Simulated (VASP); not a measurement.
# RbIBr3 (P1) in VASP: notebook

RbIBr3 is run at these levels: PBE; tasks: single point.

Everything below comes from runs of VASP 6.6.1. Logs are shortened: lines on timing, memory, paths and dates and some standing lists are left out, and cuts for length are marked.

### Step 1. The cell of the first run

The typed cell holds 10 atoms: a = 7.542 Å, b = 7.607 Å, c = 8.834 Å, α = 115.19°, β = 64.73°, γ = 119.72°.

### Step 2. Single point, PBE

INCAR reads:

```
PREC = Accurate ; ENCUT = 400
EDIFF = 1E-6 ; ISMEAR = 0
SIGMA = 0.1 ; LREAL = False
LASPH = True ; NELM = 120
ALGO = Normal ; ISIF = 2
LWAVE = False ; LCHARG = False
GGA = PE ; NBANDS = 48
GGA_COMPAT = False
```

KPOINTS reads:

```
Automatic mesh
0
Gamma
  3 3 2
```

POSCAR reads:

```
RbIBr3
1.0
    0.0000000000      7.5416220000      0.0000000000
    3.2980720000     -3.7708110000      5.7241460000
    5.5731990000      3.7708110000     -5.7241460000
Br I Rb
6 2 2
Direct
    0.2724652642      0.1859147143      0.6427493234
    0.6961544746      0.7902301344      0.3568374501
    0.3039101762      0.2400783109      0.1550932319
    0.1915872881      0.7239604398      0.8270579149
    0.7196925469      0.7527418532      0.8363538016
    0.8071586848      0.2711669547      0.1661469220
    0.0023859991      0.0014849521      0.0072844198
    0.5006149757      0.4920643570      0.5082704425
    0.7733945921      0.3005366224      0.7440553586
    0.2421419922      0.7391469341      0.2529084629
```

Potentials or basis: VASP PAW PBE potentials, release 64 (Br, I, Rb_sv).

Started as:

```sh
cat potpaw_PBE.64/Br/POTCAR potpaw_PBE.64/I/POTCAR potpaw_PBE.64/Rb_sv/POTCAR > POTCAR
mpirun -np 1 vasp_std > vasp.out
```

OUTCAR:

```text
PREC = Accurate
   ENCUT = 400
   EDIFF = 1E-6
   ISMEAR = 0
   LREAL = False
   LASPH = True
   NELM = 120
   ISIF = 2
   GGA = PE

 ion  position               nearest neighbor table
   1  0.272  0.186  0.643-   8 2.54  10 3.66   9 3.85   9 3.93
   2  0.696  0.790  0.357-   8 2.59  10 3.71   9 3.91  10 4.00
   3  0.304  0.240  0.155-   7 2.57  10 3.74   9 3.84  10 4.02
   4  0.192  0.724  0.827-   7 2.69   9 3.28  10 3.89
   5  0.720  0.753  0.836-   7 2.59   9 3.37  10 3.89
   6  0.807  0.271  0.166-   7 2.67  10 3.50   9 3.95  10 4.23
   7  0.002  0.001  0.007-   3 2.57   5 2.59   6 2.67   4 2.69   9 4.53
   8  0.501  0.492  0.508-   1 2.54   2 2.59   9 4.46   9 4.63
   9  0.773  0.301  0.744-   4 3.28   5 3.37   3 3.84   1 3.85   2 3.91   1 3.93   6 3.95   8 4.46
                             7 4.53   8 4.63  10 5.48  10 5.70  10 5.74
  10  0.242  0.739  0.253-   6 3.50   1 3.66   2 3.71   3 3.74   4 3.89   5 3.89   2 4.00   3 4.02
                             6 4.23   9 5.48   9 5.70   9 5.74

  LATTYP: Found a base centered monoclinic cell.
 ALAT       =    13.2125888979
 B/A-ratio  =     0.5707906345
 C/A-ratio  =     0.6714256433
 COS(beta)  =    -0.4992317593

  Lattice vectors:

 A1 = (  -3.2980720000,  -3.7708110000,  -5.7241460000)
 A2 = (  -3.2980720000,   3.7708110000,  -5.7241460000)
 A3 = (   8.8712710000,   0.0000000000,   0.0000000000)

Analysis of symmetry for initial positions (statically):
=====================================================================
 Subroutine PRICEL returns:
 Original cell was already a primitive cell.

 Routine SETGRP: Setting up the symmetry group for a
 base centered monoclinic supercell.

 Subroutine GETGRP returns: Found  1 space group operations
 (whereof  1 operations were pure point group operations)
 out of a pool of  4 trial point group operations.

The static configuration has the point symmetry C_1 .

Analysis of symmetry for dynamics (positions and initial velocities):
=====================================================================
 Subroutine PRICEL returns:
 Original cell was already a primitive cell.

 Routine SETGRP: Setting up the symmetry group for a
 base centered monoclinic supercell.

 Subroutine GETGRP returns: Found  1 space group operations
 (whereof  1 operations were pure point group operations)
 out of a pool of  4 trial point group operations.

The dynamic configuration has the point symmetry C_1 .

 Subroutine INISYM returns: Found  1 space group operations
 (whereof  1 operations are pure point group operations),
 and found     1 'primitive' translations

----------------------------------------------------------------------------------------

                                     Primitive cell

  volume of cell :     382.9670

  direct lattice vectors                    reciprocal lattice vectors
     0.000000000  7.541622000  0.000000000     0.000000000  0.132597470  0.087349274
     3.298072000 -3.770811000  5.724146000     0.112723419  0.000000000  0.109750878
     5.573199000  3.770811000 -5.724146000     0.112723419  0.000000000 -0.064947671

  length of vectors
     7.541622000  7.606716897  8.834331334     0.158782823  0.157327125  0.130095231

  position of ions in fractional coordinates (direct lattice)
     0.272465264  0.185914714  0.642749323
     0.696154475  0.790230134  0.356837450
     0.303910176  0.240078311  0.155093232
     0.191587288  0.723960440  0.827057915
     0.719692547  0.752741853  0.836353802
     0.807158685  0.271166955  0.166146922
     0.002385999  0.001484952  0.007284420
     0.500614976  0.492064357  0.508270442
     0.773394592  0.300536622  0.744055359
     0.242141992  0.739146934  0.252908463

  ion indices of the primitive-cell ions
   primitive index   ion index
                 1           1
                 2           2
                 3           3
                 4           4
                 5           5
                 6           6
                 7           7
                 8           8
[... 33 lines left out ...]
|     Your reciprocal lattice and k-lattice belong to different lattice       |
|     classes:                                                                |
|                                                                             |
|        The reciprocal lattice is base-centered monoclinic,                  |
|        whereas your k-lattice is triclinic.                                 |
|                                                                             |
|     Results are often still useful ...                                      |
|                                                                             |
 -----------------------------------------------------------------------------

 WARNING: IBZKPT: internal override: KBLOWUP is changed to .FALSE.
      ... skipping the blow-up phase ...

 Subroutine IBZKPT returns following result:
 ===========================================

 Found     10 irreducible k-points:

 Following reciprocal coordinates:
            Coordinates               Weight
  0.000000  0.000000  0.000000      1.000000
  0.333333  0.000000 -0.000000      2.000000
  0.000000  0.333333 -0.000000      2.000000
  0.333333  0.333333 -0.000000      2.000000
 -0.333333  0.333333 -0.000000      2.000000
  0.000000  0.000000  0.500000      1.000000
  0.333333  0.000000  0.500000      2.000000
  0.000000  0.333333  0.500000      2.000000
  0.333333  0.333333  0.500000      2.000000
 -0.333333  0.333333  0.500000      2.000000
   k-points           NKPTS =     10   k-points in BZ     NKDIM =     10   number of bands    NBANDS=     48
   number of dos      NEDOS =    301   number of ions     NIONS =     10
   total plane-waves  NPLWV = 150000
   dimension x,y,z NGX =    50 NGY =   50 NGZ =   60
   dimension x,y,z NGXF=   100 NGYF=  100 NGZF=  120
   ions per type =               6   2   2
   NGX,Y,Z   is equivalent  to a cutoff of  11.02, 10.93, 11.29 a.u.
   NGXF,Y,Z  is equivalent  to a cutoff of  22.04, 21.86, 22.58 a.u.
 SYSTEM =  unknown system
   PREC   = accura    normal or accurate (medium, high low for compatibility)
   ISTART =      0    job   : 0-new  1-cont  2-samecut
   ICHARG =      2    charge: 1-file 2-atom 10-const
   ISPIN  =      1    spin polarized calculation?
   LNONCOLLINEAR =      F non collinear calculations
   LSORBIT =      F    spin-orbit coupling
   LASPH  =      T    aspherical Exc in radial PAW
   ENCUT  =  400.0 eV  29.40 Ry    5.42 a.u.  12.30 12.40 14.41*2*pi/ulx,y,z
   NELM   =    120;   NELMIN=  2; NELMDL= -5     # of ELM steps
   EDIFF  = 0.1E-05   stopping-criterion for ELM
   LREAL  =      F    real-space projection
   EDIFFG = 0.1E-04   stopping-criterion for IOM
   NSW    =      0    number of steps for IOM
   IBRION =     -1    ionic relax: 0-MD 1-quasi-New 2-CG
   NFREE  =      0    steps in history (QN), initial steepest desc. (CG)
   ISIF   =      2    stress and relaxation
   ISYM   =      2    0-nonsym 1-usesym 2-fastsym
   POTIM  = 0.5000    time-step for ionic-motion
   TEBEG  =    0.0;   TEEND  =   0.0 temperature during run
   PSTRESS=    0.0 pullay stress
   NELECT =      74.0000    total number of electrons
   NUPDOWN=      -1.0000    fix difference up-down
   EMIN   =  10.00;   EMAX   =-10.00  energy-range for DOS
   EFERMI =   0.00;   METHOD = LEGACY
   ISMEAR =     0;   SIGMA  =   0.10  broadening in eV -4-tet -1-fermi 0-gaus
   EFERMI_NEDOS =   21; number of points for ismear=-14 and -15
   IALGO  =     38    algorithm
   IMIX   =      4    mixing-type and parameters
     AMIX     =   0.40;   BMIX     =  1.00
     AMIX_MAG =   1.60;   BMIX_MAG =  1.00
  volume/ion in A,a.u.               =      38.30       258.44
  Fermi-wavevector in a.u.,A,eV,Ry     =   0.946451  1.788534 12.187693  0.895770
  Thomas-Fermi vector in A             =   2.074450
   LORBIT       =      0    0 simple, 1 ext, 2 COOP (PROOUT), +10 PAW based schemes
   GGA     = PE    functional components
   LHFCALC =     F    Hartree Fock is set to
   AEXX    =    0.0000 exact exchange contribution
   IVDW    =     0    specifies the selected vdW correction
   LEPSILON=     F    determine dielectric tensor
   LRPA    =     F    only Hartree local field effects (RPA)
 non-spin polarized calculation
 Gauss-broadening in eV      SIGMA  =   0.10
  energy-cutoff  :      400.00
  volume of cell :      382.97
 maximum number of plane-waves:      6973
 NGX is ok and might be reduce to    50

 number of electron      74.0000000 magnetization

 Free energy of the ion-electron system (eV)
  ---------------------------------------------------
  ext. energy  EPLUGINS =         0.00000000
  ---------------------------------------------------
  free energy    TOTEN  =       -21.51171959 eV

  energy without entropy =      -21.51171959  energy(sigma->0) =      -21.51171959

 E-fermi :   1.4424     XC(G=0):  -7.5052

 val. band max:        0.9897293977   @ k =   0.0000   0.0000   0.5000
 cond. band min:       2.1702782567   @ k =   0.0000   0.0000   0.5000
 fundamental gap:      1.1805488590
 Fermi energy:         1.4423864742

 k-point     1 :       0.0000    0.0000    0.0000
  band No.  band energies     occupation
      1     -25.5227      2.00000
      2     -25.4507      2.00000
      3     -14.9760      2.00000
      4     -14.0372      2.00000
      5     -13.7749      2.00000
      6     -13.5924      2.00000
[... 499 lines left out ...]
     47       6.9966      0.00000
     48       7.2049      0.00000

------------------------ aborting loop because EDIFF is reached ----------------------------------------

  FORCE on cell =-STRESS in cart. coord.  units (eV):
  Direction    XX          YY          ZZ          XY          YZ          ZX
  --------------------------------------------------------------------------------------
  -------------------------------------------------------------------------------------
  Total        8.7086795      7.8639086     11.1576042      1.7196827      0.5443853      1.7285986
  in kB       36.4335577     32.8993811     46.6788582      7.1944499      2.2774856      7.2317506
  external PRESSURE =      38.6705990 kB  Pullay stress =       0.0000000 kB

 VOLUME and BASIS-vectors are now :
 -----------------------------------------------------------------------------
  energy-cutoff  :      400.00
  volume of cell :      382.97
      direct lattice vectors                 reciprocal lattice vectors
     0.000000000  7.541622000  0.000000000     0.000000000  0.132597470  0.087349274
     3.298072000 -3.770811000  5.724146000     0.112723419  0.000000000  0.109750878
     5.573199000  3.770811000 -5.724146000     0.112723419  0.000000000 -0.064947671

 POSITION                                       TOTAL-FORCE (eV/Angst)
 -----------------------------------------------------------------------------------
      4.19533      3.77747     -2.61499        -0.320152      0.111147     -1.572247
      4.59496      3.61589      2.48080         0.359473      0.034833      1.193604
      1.65616      1.97151      0.48647         0.767733      0.825769      0.266478
      6.99703      1.83364     -0.59014         0.000069      0.349344      0.030861
      7.14376      5.74293     -0.47861        -0.481514     -0.825654     -0.182992
      1.82030      5.69128      0.60115         0.208181     -0.179939      0.074334
      0.04550      0.03986     -0.03320        -0.304710     -0.080638      0.005827
      4.45556      3.83656     -0.09277         0.007095     -0.211896      0.407499
      5.13796      7.50507     -2.53877        -0.261691     -0.049831     -0.376165
      3.84727     -0.00737      2.78330         0.025515      0.026866      0.152800
 -----------------------------------------------------------------------------------
    total drift:                               -0.000381      0.000254      0.000150

  FREE ENERGIE OF THE ION-ELECTRON SYSTEM (eV)
  ---------------------------------------------------
  free  energy   TOTEN  =       -21.5117195851 eV

  energy  without entropy=      -21.5117195851  energy(sigma->0) =      -21.51171959
```

Wall time 2.2 min (1 thread of Intel Xeon 8481C, shared host); peak memory 0.43 GiB.

Results:

* Free energy: -21.5117 eV
* Pressure: 3.9 GPa
* Largest force: 1.608 eV/Å
* Band gap on the k mesh: 1.18 eV

Forces on the atoms (eV/Å):
```
Br  -0.320  0.111 -1.572
Br   0.359  0.035  1.194
Br   0.768  0.826  0.266
Br   0.000  0.349  0.031
Br  -0.482 -0.826 -0.183
Br   0.208 -0.180  0.074
I   -0.305 -0.081  0.006
I    0.007 -0.212  0.407
Rb  -0.262 -0.050 -0.376
Rb   0.026  0.027  0.153
```

Stress tensor (GPa, compression positive):
```
3.64 0.72 0.72
0.72 3.29 0.23
0.72 0.23 4.67
```

Caveat: the cell stands under pressure; spin-orbit coupling is left out, which moves the levels of the heavy elements; forces of over 1 eV/Å act on the atoms, so gaps and moduli don't describe the material at rest. A k mesh can miss the band edges.

### Step 3. Single point, PBE

INCAR reads:

```
  PREC = Accurate
  ENCUT = 400
  EDIFF = 1E-6
  ISMEAR = 0
  SIGMA = 0.1
  LREAL = False
  LASPH = True
  NELM = 120
  ALGO = Normal
  ISIF = 2
  LWAVE = False
  LCHARG = False
  GGA = PE
  NBANDS = 48
  GGA_COMPAT = False
```

KPOINTS reads:

```
regular mesh
0
Gamma
  3 3 2
```

POSCAR reads:

```
RbIBr3
1.0
    0.0000000000      7.5416220000      0.0000000000
    3.2980720000     -3.7708110000      5.7241460000
    5.5731990000      3.7708110000     -5.7241460000
Br I Rb
6 2 2
Direct
    0.2654727849      0.1658725538      0.6504424792
    0.6930858552      0.7966073120      0.3472929514
    0.3188870475      0.2403564277      0.1526236899
    0.1944167995      0.7172761765      0.8257271140
    0.7144582268      0.7534413799      0.8349644578
    0.8083863116      0.2832775653      0.1684892633
    0.0045635097     -0.0003109000      0.0095728451
    0.5014111405      0.4882763328      0.5123885759
    0.7788108504      0.3132185726      0.7423482628
    0.2449753206      0.7448313775      0.2525989991
```

Potentials or basis: VASP PAW PBE potentials, release 64 (Br, I, Rb_sv).

Started as:

```sh
cat potpaw_PBE.64/Br/POTCAR potpaw_PBE.64/I/POTCAR potpaw_PBE.64/Rb_sv/POTCAR > POTCAR
mpirun -np 1 vasp_std > vasp.out
```

Wall time 2.1 min (1 thread of Intel Xeon 8481C, shared host); peak memory 0.42 GiB.

It converged, with:

```
Free energy            : -21.6896 eV
Pressure               : 2.6 GPa
Largest force          : 0.598 eV/Å
Band gap on the k mesh : 0.97 eV
```

Forces on the atoms (eV/Å):
```
Br  -0.166  0.145 -0.172
Br   0.332  0.181 -0.124
Br   0.401  0.373  0.146
Br   0.185  0.204  0.138
Br  -0.048 -0.362 -0.087
Br  -0.168  0.264 -0.030
I   -0.145 -0.275  0.133
I   -0.040 -0.470  0.324
Rb  -0.349 -0.087 -0.478
Rb  -0.002  0.027  0.149
```

Stress tensor (GPa, compression positive):
```
2.98 0.63 0.19
0.63 2.47 0.35
0.19 0.35 2.35
```

Levels at points of the mesh, in eV from the valence-band top:
| k point | band 35 | band 36 | band 37 | band 38 | band 39 | band 40 |
| --- | --- | --- | --- | --- | --- | --- |
| (0.00, 0.00, 0.00) | -1.34 | -0.84 | -0.49 | 1.63 | 2.08 | 2.22 |
| (0.00, 0.00, 0.50) | -0.59 | -0.31 | 0.00 | 0.97 | 1.55 | 1.75 |

Caveat: spin-orbit coupling is left out, which moves the levels of the heavy elements. A k mesh can miss the band edges.
